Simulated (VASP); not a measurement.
# ScAl (Fm-3m) in VASP: further runs, part 2 of 2

VASP 6.6.1. Earlier steps stand in the parts before.

## 4. Relaxation of cell and atoms, PBE

File INCAR:

```
  ALGO = Normal
  EDIFF = 1E-6
  EDIFFG = -0.04
  ENCUT = 600
  GGA = PE
  IBRION = 2
  ISIF = 3
  ISMEAR = 0
  LASPH = True
  LCHARG = False
  LREAL = False
  LWAVE = False
  NELM = 60
  NSW = 90
  PREC = Accurate
  SIGMA = 0.1
```

File KPOINTS:

```
k-points
0
Gamma
  6 6 6
```

File POSCAR:

```
ScAl
1.0
    0.0000000000      2.3981439000      2.3981439000
    2.3981439000      0.0000000000      2.3981439000
    2.3981439000      2.3981439000      0.0000000000
Sc Al
1 1
Direct
    0.5000000000      0.5000000000      0.5000000000
    0.0000000000      0.0000000000      0.0000000000
```

Potentials or basis: VASP PAW PBE potentials, release 64 (Sc_sv, Al).

Started as:

```
> cat potpaw_PBE.64/Sc_sv/POTCAR potpaw_PBE.64/Al/POTCAR > POTCAR
> mpirun -np 1 vasp_std > vasp.out
```

OUTCAR:

```text
EDIFF = 1E-6
   EDIFFG = -0.04
   ENCUT = 600
   GGA = PE
   IBRION = 2
   ISIF = 3
   ISMEAR = 0
   LASPH = True
   LREAL = False
   NELM = 60
   NSW = 90
   PREC = Accurate

 ion  position               nearest neighbor table
   1  0.500  0.500  0.500-   2 2.40   2 2.40   2 2.40   2 2.40   2 2.40   2 2.40
   2  0.000  0.000  0.000-   1 2.40   1 2.40   1 2.40   1 2.40   1 2.40   1 2.40

  LATTYP: Found a face centered cubic cell.
 ALAT       =     4.7962878000

  Lattice vectors:

 A1 = (   0.0000000000,   2.3981439000,   2.3981439000)
 A2 = (   2.3981439000,   0.0000000000,   2.3981439000)
 A3 = (   2.3981439000,   2.3981439000,   0.0000000000)

Analysis of symmetry for initial positions (statically):
=====================================================================
 Subroutine PRICEL returns:
 Original cell was already a primitive cell.

 Routine SETGRP: Setting up the symmetry group for a
 face centered cubic supercell.

 Subroutine GETGRP returns: Found 48 space group operations
 (whereof 48 operations were pure point group operations)
 out of a pool of 48 trial point group operations.

The static configuration has the point symmetry O_h .

Analysis of symmetry for dynamics (positions and initial velocities):
=====================================================================
 Subroutine PRICEL returns:
 Original cell was already a primitive cell.

 Routine SETGRP: Setting up the symmetry group for a
 face centered cubic supercell.

 Subroutine GETGRP returns: Found 48 space group operations
 (whereof 48 operations were pure point group operations)
 out of a pool of 48 trial point group operations.

The dynamic configuration has the point symmetry O_h .

 Subroutine INISYM returns: Found 48 space group operations
 (whereof 48 operations are pure point group operations),
 and found     1 'primitive' translations

----------------------------------------------------------------------------------------

                                     Primitive cell

  volume of cell :      27.5839

  direct lattice vectors                    reciprocal lattice vectors
     0.000000000  2.398143900  2.398143900    -0.208494578  0.208494578  0.208494578
     2.398143900  0.000000000  2.398143900     0.208494578 -0.208494578  0.208494578
     2.398143900  2.398143900  0.000000000     0.208494578  0.208494578 -0.208494578

  length of vectors
     3.391487628  3.391487628  3.391487628     0.361123202  0.361123202  0.361123202

  position of ions in fractional coordinates (direct lattice)
     0.500000000  0.500000000  0.500000000
     0.000000000  0.000000000  0.000000000

  ion indices of the primitive-cell ions
   primitive index   ion index
                 1           1
                 2           2

----------------------------------------------------------------------------------------

 KPOINTS: k-points

Automatic generation of k-mesh.
 Grid dimensions read from file:
 generate k-points for:    6    6    6

 Generating k-lattice:

  Cartesian coordinates                     Fractional coordinates (reciprocal lattice)
    -0.034749096  0.034749096  0.034749096     0.166666667  0.000000000  0.000000000
     0.034749096 -0.034749096  0.034749096     0.000000000  0.166666667  0.000000000
     0.034749096  0.034749096 -0.034749096     0.000000000  0.000000000  0.166666667

  Length of vectors
     0.060187200  0.060187200  0.060187200

  Shift w.r.t. Gamma in fractional coordinates (k-lattice)
     0.000000000  0.000000000  0.000000000

 Subroutine IBZKPT returns following result:
 ===========================================

 Found     16 irreducible k-points:

 Following reciprocal coordinates:
            Coordinates               Weight
  0.000000  0.000000  0.000000      1.000000
  0.166667  0.000000  0.000000      8.000000
  0.333333  0.000000  0.000000      8.000000
  0.500000  0.000000  0.000000      4.000000
  0.166667  0.166667  0.000000      6.000000
  0.333333  0.166667  0.000000     24.000000
[... 8 lines left out ...]
 -0.333333  0.333333  0.166667     24.000000
 -0.333333  0.500000  0.166667     12.000000
   k-points           NKPTS =     16   k-points in BZ     NKDIM =     16   number of bands    NBANDS=     11
   number of dos      NEDOS =    301   number of ions     NIONS =      2
   total plane-waves  NPLWV =  21952
   dimension x,y,z NGX =    28 NGY =   28 NGZ =   28
   dimension x,y,z NGXF=    56 NGYF=   56 NGZF=   56
   ions per type =               1   1
   NGX,Y,Z   is equivalent  to a cutoff of  13.73, 13.73, 13.73 a.u.
   NGXF,Y,Z  is equivalent  to a cutoff of  27.45, 27.45, 27.45 a.u.
 SYSTEM =  unknown system
   PREC   = accura    normal or accurate (medium, high low for compatibility)
   ISTART =      0    job   : 0-new  1-cont  2-samecut
   ICHARG =      2    charge: 1-file 2-atom 10-const
   ISPIN  =      1    spin polarized calculation?
   LNONCOLLINEAR =      F non collinear calculations
   LSORBIT =      F    spin-orbit coupling
   LASPH  =      T    aspherical Exc in radial PAW
   ENCUT  =  600.0 eV  44.10 Ry    6.64 a.u.   6.77  6.77  6.77*2*pi/ulx,y,z
   NELM   =     60;   NELMIN=  2; NELMDL= -5     # of ELM steps
   EDIFF  = 0.1E-05   stopping-criterion for ELM
   LREAL  =      F    real-space projection
   EDIFFG = -.4E-01   stopping-criterion for IOM
   NSW    =     90    number of steps for IOM
   IBRION =      2    ionic relax: 0-MD 1-quasi-New 2-CG
   NFREE  =      1    steps in history (QN), initial steepest desc. (CG)
   ISIF   =      3    stress and relaxation
   ISYM   =      2    0-nonsym 1-usesym 2-fastsym
   POTIM  = 0.5000    time-step for ionic-motion
   TEBEG  =    0.0;   TEEND  =   0.0 temperature during run
   PSTRESS=    0.0 pullay stress
   NELECT =      14.0000    total number of electrons
   NUPDOWN=      -1.0000    fix difference up-down
   EMIN   =  10.00;   EMAX   =-10.00  energy-range for DOS
   EFERMI =   0.00;   METHOD = LEGACY
   ISMEAR =     0;   SIGMA  =   0.10  broadening in eV -4-tet -1-fermi 0-gaus
   EFERMI_NEDOS =   21; number of points for ismear=-14 and -15
   IALGO  =     38    algorithm
   IMIX   =      4    mixing-type and parameters
     AMIX     =   0.40;   BMIX     =  1.00
     AMIX_MAG =   1.60;   BMIX_MAG =  1.00
  volume/ion in A,a.u.               =      13.79        93.07
  Fermi-wavevector in a.u.,A,eV,Ry     =   1.305867  2.467731 23.201859  1.705289
  Thomas-Fermi vector in A             =   2.436707
   LORBIT       =      0    0 simple, 1 ext, 2 COOP (PROOUT), +10 PAW based schemes
   GGA     = PE    functional components
   LHFCALC =     F    Hartree Fock is set to
   AEXX    =    0.0000 exact exchange contribution
   IVDW    =     0    specifies the selected vdW correction
   LEPSILON=     F    determine dielectric tensor
   LRPA    =     F    only Hartree local field effects (RPA)
 conjugate gradient relaxation of ions
 non-spin polarized calculation
 Gauss-broadening in eV      SIGMA  =   0.10
  energy-cutoff  :      600.00
  volume of cell :       27.58
 maximum number of plane-waves:       941
   NGX = 13   NGY = 13   NGZ = 13

--------------------------------------- Ionic step        1  -------------------------------------------

 number of electron      14.0000000 magnetization

 Free energy of the ion-electron system (eV)
  ---------------------------------------------------
  ext. energy  EPLUGINS =         0.00000000
  ---------------------------------------------------
  free energy    TOTEN  =        -7.23126011 eV

  energy without entropy =       -7.21471856  energy(sigma->0) =       -7.22298934

 E-fermi :   8.3574     XC(G=0): -11.6628

 val. band max:        8.3482498583   @ k =  -0.3333   0.1667   0.0000
 cond. band min:       8.3625363510   @ k =   0.3333   0.0000   0.0000
 fundamental gap:      0.0142864927
 Fermi energy:         8.3573691897

 k-point     1 :       0.0000    0.0000    0.0000
  band No.  band energies     occupation
      1     -39.5673      2.00000
      2     -18.2423      2.00000
      3     -18.2423      2.00000
      4     -18.2423      2.00000
      5      -0.5248      2.00000
      6       9.2152      0.00000
      7       9.2152      0.00000
      8       9.2152      0.00000
      9      10.1898      0.00000
     10      10.1898      0.00000
     11      15.7445      0.00000
[... 544 lines left out ...]
  energy  without entropy=       -9.7235905155  energy(sigma->0) =       -9.73111381

--------------------------------------- Ionic step        4  -------------------------------------------

 number of electron      13.9999999 magnetization

 Free energy of the ion-electron system (eV)
  ---------------------------------------------------
  ext. energy  EPLUGINS =         0.00000000
  ---------------------------------------------------
  free energy    TOTEN  =        -9.73954203 eV

  energy without entropy =       -9.72386545  energy(sigma->0) =       -9.73170374

 E-fermi :   4.1955     XC(G=0):  -9.5904

 val. band max:        4.1491779845   @ k =  -0.3333   0.3333   0.1667
 cond. band min:       4.2481658870   @ k =  -0.3333   0.1667   0.0000
 fundamental gap:      0.0989879025
 Fermi energy:         4.1954747298

 k-point     1 :       0.0000    0.0000    0.0000
  band No.  band energies     occupation
      1     -45.2136      2.00000
      2     -23.8360      2.00000
      3     -23.8360      2.00000
      4     -23.8360      2.00000
      5      -3.0234      2.00000
      6       5.2714      0.00000
      7       5.2714      0.00000
      8       5.2714      0.00000
      9       5.6477      0.00000
     10       5.6477      0.00000
     11       8.5748      0.00000
[... 237 lines left out ...]
  FREE ENERGIE OF THE ION-ELECTRON SYSTEM (eV)
  ---------------------------------------------------
  free  energy   TOTEN  =        -9.7395420293 eV

  energy  without entropy=       -9.7238654544  energy(sigma->0) =       -9.73170374

 reached required accuracy - stopping structural energy minimisation
```

OSZICAR:

```text
N       E                     dE             d eps       ncg     rms          rms(c)
DAV:   1     0.148366527559E+03    0.14837E+03   -0.76265E+03   352   0.145E+03
DAV:   2    -0.352613935085E+01   -0.15189E+03   -0.14877E+03   352   0.430E+02
DAV:   3    -0.779970758245E+01   -0.42736E+01   -0.40138E+01   580   0.891E+01
[... 43 lines left out ...]
DAV:   3    -0.973994233075E+01    0.97968E-03   -0.16060E-03   440   0.338E-01    0.136E-01
DAV:   4    -0.973955133868E+01    0.39099E-03   -0.14040E-03   392   0.280E-01    0.290E-02
DAV:   5    -0.973954477866E+01    0.65600E-05   -0.11884E-04   558   0.154E-01    0.182E-02
DAV:   6    -0.973954229716E+01    0.24815E-05   -0.18240E-05   562   0.515E-02    0.209E-03
DAV:   7    -0.973954202930E+01    0.26786E-06   -0.15774E-07   188   0.498E-03
   4 F= -.97395420E+01 E0= -.97317037E+01  d E =-.250828E+01
```

Wall time 28 s (1 thread of Oxide Virtual Turin-like, shared host); peak memory 0.13 GiB.

Results:

- Free energy: -9.7395 eV
- Relaxed volume: 22.76 Å³/atom
- Relaxed cell: a = 4.008 Å, b = 4.008 Å, c = 4.008 Å, α = 60.00°, β = 60.00°, γ = 60.00°
- Space group after relaxing (to 0.1 Å): Fm-3m (No. 225)
- Energy gained by relaxing: 1254.1 meV/atom
- Ionic steps: 4
- Pressure after relaxing: -0.2 GPa
- Band gap on the k mesh: zero (bands 7 and 8 overlap by 1.26 eV)

Step by step:
| step | energy change (eV) | largest force (eV/Å) | pressure (GPa) | volume (Å³) |
| --- | --- | --- | --- | --- |
| 1 | 0.0000 | 0.0000 | 65.67 | 27.58 |
| 2 | -2.1678 | 0.0000 | -7.95 | 56.87 |
| 3 | -2.5074 | 0.0000 | 0.63 | 44.87 |
| 4 | -2.5083 | 0.0000 | -0.16 | 45.52 |

Final structure:
```
Sc Al
1.0
     0.00000    2.83393    2.83393
     2.83393    0.00000    2.83393
     2.83393    2.83393    0.00000
Sc Al
1 1
Direct
  0.50000 0.50000 0.50000
  0.00000 0.00000 0.00000
```

Levels at points of the mesh, in eV from the Fermi level:
```csv
k point,band 5,band 6,band 7,band 8,band 9,band 10
"(0.00, 0.00, 0.00)",-7.22,1.08,1.08,1.08,1.45,1.45
"(0.50, 0.00, 0.00)",-4.36,-3.23,-0.10,-0.10,2.55,2.55
"(0.50, 0.50, 0.00)",-4.36,-1.95,-0.37,1.52,1.52,2.06
```

Caveat: the k points lie up to 0.32 Å⁻¹ apart in the final cell, too coarse for converged energies and pressures of a metal; the volume moved by over 15 % at a fixed basis, so the end points are rough.

## 5. Single point, PBE

This run uses another cell than the first one, of 22.66 Å³/atom.

File INCAR:

```
PREC = Accurate
ENCUT = 520
EDIFF = 1E-7
ISMEAR = 0
SIGMA = 0.1
LREAL = False
LASPH = True
NELM = 100
ALGO = Normal
ISIF = 2
LWAVE = False
LCHARG = False
GGA = PE
NBANDS = 14
```

File KPOINTS:

```
regular mesh
0
Gamma
  18 18 18
```

File POSCAR:

```
ScAl
1.0
    0.0000000000      2.8297428235      2.8297428235
    2.8297428235      0.0000000000      2.8297428235
    2.8297428235      2.8297428235      0.0000000000
Sc Al
1 1
Direct
    0.5000000000      0.5000000000      0.5000000000
    0.0000000000      0.0000000000      0.0000000000
```

Started as:

```
> cat potpaw_PBE.64/Sc_sv/POTCAR potpaw_PBE.64/Al/POTCAR > POTCAR
> mpirun -np 1 vasp_std > vasp.out
```

Run time: 86 s. Hardware: 1 thread of Oxide Virtual Turin-like, shared host; peak memory 0.23 GiB.

It converged, with:

```yaml
Free_energy: -9.7426 eV
Pressure: 0.0 GPa
Band_gap_on_the_k_mesh: zero (bands 7 and 8 overlap by 1.61 eV)
```

Levels at points of the mesh, in eV from the Fermi level:
```
           k point  band 5  band 6  band 7  band 8  band 9  band 10
(0.00, 0.00, 0.00)   -7.28    1.05    1.05    1.05    1.43     1.43
(0.50, 0.00, 0.00)   -4.41   -3.29   -0.14   -0.14    2.55     2.55
(0.50, 0.50, 0.00)   -4.42   -2.00   -0.41    1.48    1.48     2.05
```

## 6. Relaxation of cell and atoms, PBE

This run uses another cell than the first one, of 22.59 Å³/atom.

File INCAR:

```
SYSTEM = ScAl
PREC = Accurate
ENCUT = 600
EDIFF = 1E-6
ISMEAR = 0
SIGMA = 0.1
LREAL = .FALSE.
LASPH = .TRUE.
NELM = 60
ALGO = Fast
ISIF = 3
LWAVE = .FALSE.
LCHARG = .FALSE.
GGA = PE
IBRION = 2
NSW = 100
EDIFFG = -0.01
```

File KPOINTS:

```
Automatic mesh
0
G
  18 18 18
  0 0 0
```

File POSCAR:

```
ScAl
1.0
    0.0000000000      2.8269949858      2.8269949858
    2.8269949858      0.0000000000      2.8269949858
    2.8269949858      2.8269949858      0.0000000000
Sc Al
1 1
Direct
    0.5000000000      0.5000000000      0.5000000000
    0.0000000000      0.0000000000      0.0000000000
```

Potentials or basis: VASP PAW PBE potentials, release 64 (Sc_sv, Al).

Started as:

```
> cat potpaw_PBE.64/Sc_sv/POTCAR potpaw_PBE.64/Al/POTCAR > POTCAR
> mpirun -np 1 vasp_std > vasp.out
```

It took 3.3 min on 1 thread of Oxide Virtual Turin-like, shared host; peak memory 0.26 GiB.

It converged, with:

```
Free energy                           : -9.7429 eV
Relaxed volume                        : 22.71 Å³/atom
Relaxed cell                          : a = 4.005 Å, b = 4.005 Å, c = 4.005 Å, α = 60.00°, β = 60.00°, γ = 60.00°
Space group after relaxing (to 0.1 Å) : Fm-3m (No. 225)
Energy gained by relaxing             : 0.1 meV/atom
Ionic steps                           : 2
Pressure after relaxing               : 0.0 GPa
Band gap on the k mesh                : zero (bands 7 and 8 overlap by 1.61 eV)
```

Step by step:
```
step  energy change (eV)  largest force (eV/Å)  pressure (GPa)  volume (Å³)
   1              0.0000                0.0000            0.25        45.19
   2             -0.0001                0.0000           -0.02        45.42
```

Final structure:
```
CELL_PARAMETERS angstrom
0.00000 2.83188 2.83188
2.83188 0.00000 2.83188
2.83188 2.83188 0.00000
ATOMIC_POSITIONS crystal
Sc 0.50000 0.50000 0.50000
Al 0.00000 0.00000 0.00000
```

Levels at points of the mesh, in eV from the Fermi level:
```tsv
k point	band 4	band 5	band 6	band 7	band 8	band 9	band 10	band 11
(0.00, 0.00, 0.00)	-28.03	-7.28	1.05	1.05	1.05	1.43	1.43	4.34
(0.50, 0.00, 0.00)	-28.04	-4.41	-3.29	-0.14	-0.14	2.54	2.54	3.05
(0.50, 0.50, 0.00)	-28.05	-4.41	-2.00	-0.41	1.48	1.48	2.04	2.99
```

## 7. The runs side by side

| task | cell | k mesh | cutoff (eV) | gap on the mesh (eV) | pressure (GPa) | relaxed volume (Å³/atom) |
| --- | --- | --- | --- | --- | --- | --- |
| single point | a = 3.391 Å, angles 60.0°, 2 atoms | 6 × 6 × 6 | 520 | none | 65.6 | - |
| single point | a = 3.998 Å, angles 60.0°, 2 atoms | 6 × 6 × 6 | 520 | none | 0.2 | - |
| relaxation of cell and atoms | relaxed from a = 3.391 Å, angles 60.0°, 2 atoms | 6 × 6 × 6 | 600 | none | -0.2 | 22.76 |
| single point | a = 4.002 Å, angles 60.0°, 2 atoms | 18 × 18 × 18 | 520 | none | 0.0 | - |
| relaxation of cell and atoms | relaxed from a = 3.998 Å, angles 60.0°, 2 atoms | 18 × 18 × 18 | 600 | none | 0.0 | 22.71 |

Alike in all rows: level PBE; potentials or basis VASP PAW PBE potentials, release 64 (Sc_sv, Al); no spin polarisation; smearing gaussian 0.1 eV.

Caveats: some runs use coarse meshes; the volume moved by over 15 % at a fixed basis, so the end points are rough (at least some runs).

Total energies depend on the potentials used, so only differences within one code and one set of settings carry meaning.

The gap in the log of VASP goes by the Fermi energy; the results here count the filled bands.